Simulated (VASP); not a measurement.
# Y2Ge3: relaxation of cell and atoms with r2SCAN+D4

The system is Y2Ge3.

```
CELL_PARAMETERS angstrom
4.39243 0.00000 0.00000
-2.19621 3.80395 0.00000
0.00000 0.00000 7.10729
ATOMIC_POSITIONS crystal
Y 0.00000 0.00000 0.27007
Y 0.00000 0.00000 0.72993
Ge 0.66667 0.33333 0.00000
Ge 0.66667 0.33333 0.50000
Ge 0.33333 0.66667 0.00000
```

* Program: VASP 6.6.1
* Task: relaxation of cell and atoms
* Functional: r2SCAN
* Dispersion: D4
* Potentials or basis: VASP PAW PBE potentials, release 64 (Y_sv, Ge_d)
* Cutoff: 550 eV
* k mesh: 7 × 7 × 4
* Occupations: fermi-dirac, width 0.05 eV
* Spin: no spin polarisation
* Dipole correction: no
* Further INCAR settings: ALGO = Normal; EDIFF = 1e-07; IBRION = 2; EDIFFG = -0.01; NSW = 60; ISIF = 3

The relaxed volume is 23.33 Å³/atom and the relaxed cell is a = 4.353 Å, b = 4.353 Å, c = 7.107 Å, α = 90.00°, β = 90.00°, γ = 120.00°. The space group after relaxing (to 0.1 Å) is P-6m2 (No. 187). The energy gained by relaxing is 2.2 meV/atom and the ionic steps are 7. The pressure after relaxing is 0.0 GPa, the largest force after relaxing is 0.008 eV/Å and the band gap on the k mesh is zero (bands 32 and 33 overlap by 1.49 eV). The dispersion energy per atom is -0.104 eV.

Forces in eV/Å, atoms in the order of the input:
```
Y    0.000  0.000  0.008
Y    0.000  0.000 -0.008
Ge   0.000  0.000  0.000
Ge   0.000  0.000  0.000
Ge   0.000  0.000  0.000
```

The path:
```csv
step,energy change (eV),largest force (eV/Å),pressure (GPa),volume (Å³)
1,0.0000,0.1347,-1.19,118.75
2,-0.0096,0.0363,0.52,115.74
3,-0.0105,0.0597,0.11,116.43
4,-0.0111,0.0064,0.03,116.56
5,-0.0112,0.0161,0.00,116.61
6,-0.0112,0.0141,0.01,116.61
7,-0.0112,0.0083,-0.01,116.64
```

Final structure:
```yaml
crystal:
  lattice:
    - [4.35323, 0.00000, 0.00000]
    - [-2.17662, 3.77001, 0.00000]
    - [0.00000, 0.00000, 7.10730]
  atoms:
    - { symbol: Y, position: [0.00000, 0.00000, 0.26886] }
    - { symbol: Y, position: [0.00000, 0.00000, 0.73114] }
    - { symbol: Ge, position: [0.66667, 0.33333, 0.00000] }
    - { symbol: Ge, position: [0.66667, 0.33333, 0.50000] }
    - { symbol: Ge, position: [0.33333, 0.66667, 0.00000] }
```

Levels at points of the mesh, in eV from the Fermi level:
| k point | band 29 | band 30 | band 31 | band 32 | band 33 | band 34 | band 35 | band 36 |
| --- | --- | --- | --- | --- | --- | --- | --- | --- |
| (0.00, 0.00, 0.00) | -2.91 | -0.58 | -0.58 | 0.02 | 0.77 | 0.77 | 1.00 | 1.77 |
| (0.00, 0.00, 0.50) | -2.81 | -1.76 | -0.51 | -0.51 | 0.13 | 0.13 | 1.89 | 1.99 |

It took 72 min on 1 thread of Oxide Virtual Turin-like Processor (shared host), peak memory 0.32 GiB.

Caveat: the PAW data sets were made with another functional, which shifts forces and pressure a little.
